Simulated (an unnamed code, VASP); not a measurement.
## Two plane-wave programs on SnO

```xyz
4
Lattice="3.7926 0.0000 0.0000 0.0000 4.0122 0.0000 0.0000 0.0000 4.7582" Properties=species:S:1:pos:R:3 pbc="T T T"
Sn    1.8963    0.0000    1.1118
Sn    0.0000    2.0061    3.6465
O     0.0000    0.0000   -0.0453
O     1.8963    2.0061    0.0453
```

Change from the starting cell: uniaxial_y strain +5.8%.

Alike in both runs: task single point; functional HSE06; k mesh 4 × 4 × 4; no spin polarisation.

|  | VASP | unnamed code |
| --- | --- | --- |
| version | VASP 6.6.1 | unnamed code |
| potentials or method | VASP PAW PBE potentials, release 64 (Sn_d, O) | plane waves, PAW |
| plane-wave cutoff (eV) | 520 | 420 |
| occupations | gaussian, width 0.01 eV | fixed |
| valence electrons in the cell | 40 | 40 |

The unnamed code gave:

```
gap on the k mesh at the Fermi level (eV)                     : 0.94
pressure (GPa)                                                : -2.8
traceless stress, the component that is largest in VASP (GPa) : 3.22
rms of the force components (eV/Å)                            : 0.056
```

Task: Estimate VASP's values.

Result: gap on the k mesh at the Fermi level (eV): 0.95; pressure (GPa): -2.5; traceless stress, the component that is largest in VASP (GPa): 3.22; rms of the force components (eV/Å): 0.014.

Atom by atom the forces differ by 0.042 eV/Å (rms over components). The unnamed code's warnings: stress exchange threshold loose, stress scf threshold loose.

Cost of the runs:

- unnamed code: 35 s of wall time on 4 threads of an Intel Xeon Platinum 8375C (Ice Lake), started by `dft run input.yaml --threads 4 --pin off --max-ram 5529MiB --backend cpu --events-out ev --progress --plain --runs-dir out`.

Each time is that of a single run on a host shared with other jobs, which can slow it. A time includes anything else that the run computed. The unnamed code was a development build. These times show the scale of the cost.
